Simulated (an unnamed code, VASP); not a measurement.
# Two plane-wave programs on Zn

File INCAR:

```
PREC = Accurate
ENCUT = 600
EDIFF = 1E-6
ISMEAR = -1
SIGMA = 0.15
LREAL = False
LASPH = True
NELM = 80
ALGO = Fast
ISIF = 3
LWAVE = False
LCHARG = False
GGA = PE
IBRION = 2
NSW = 80
EDIFFG = -0.001
```

File KPOINTS:

```
regular mesh
0
Gamma
  15 15 8
```

Contents of POSCAR:

```
Zn
1.0
    2.6349473066      0.0000000000      0.0000000000
   -1.3174736533      2.2819313051      0.0000000000
    0.0000000000      0.0000000000      5.0925649621
Zn
2
Direct
    0.3333333333      0.6666666667      0.2500000000
    0.6666666667      0.3333333333      0.7500000000
```

Input for the unnamed code:

```yaml
crystal:
  lattice:
    - [2.6349473066, 0.0, 0.0]
    - [-1.3174736533, 2.2819313051, 0.0]
    - [0.0, 0.0, 5.0925649621]
  atoms:
    - { symbol: Zn, position: [0.3333333333, 0.6666666667, 0.25] }
    - { symbol: Zn, position: [0.6666666667, 0.3333333333, 0.75] }
basis:
  ecutwfc: 420
kpoints:
  mp_grid: { grid: [15, 15, 8] }
hamiltonian:
  xc: pbe
  pseudopotentials: { kind: paw, paw: { folder: soft_1 } }
scf:
  occupations: { method: fermi_dirac, width: 0.15 }
output:
  forces: true
  stress: true
  eigenvalues: true
relax:
  adjacent_minimum: "off"
  f_tol: 0.001
  max_steps: 60
  cell: { stress_tol: 0.01 }
```

Alike in both runs: task relaxation of cell and atoms; functional PBE; k mesh 15 × 15 × 8; occupations fermi-dirac, width 0.15 eV; no spin polarisation.

```csv
,VASP,unnamed code
version,VASP 6.6.1,unnamed code
potentials or method,"VASP PAW PBE potentials, release 64 (Zn)","scalar-relativistic, plane waves, PAW"
plane-wave cutoff (eV),600,420
valence electrons in the cell,24,24
```

|  | VASP | unnamed code | unnamed code less VASP |
| --- | --- | --- | --- |
| gap on the k mesh at the Fermi level, each at its own relaxed structure (eV) | none | none | - |
| relaxed volume (Å³/atom) | 15.41 | 15.36 | -0.044 |
| relaxed length of the cell vector where the two differ most in proportion (Å) | 2.638 | 2.633 | -0.0052 |

A gap of «none» marks a metal or a gap that the smearing closes.

Time and hardware:

- unnamed code: 4.5 s of wall time on 4 threads of an Arm Neoverse V1, started by `dft run input.yaml --threads 4 --pin off --max-ram 10240MiB --backend cpu --events-out ev --progress --plain --runs-dir out`.

Each run was timed once on a host shared with other jobs, which can slow it. The unnamed code's time covers its whole relaxation, of 4 steps. The unnamed code was a development build. These times show the scale of the cost.
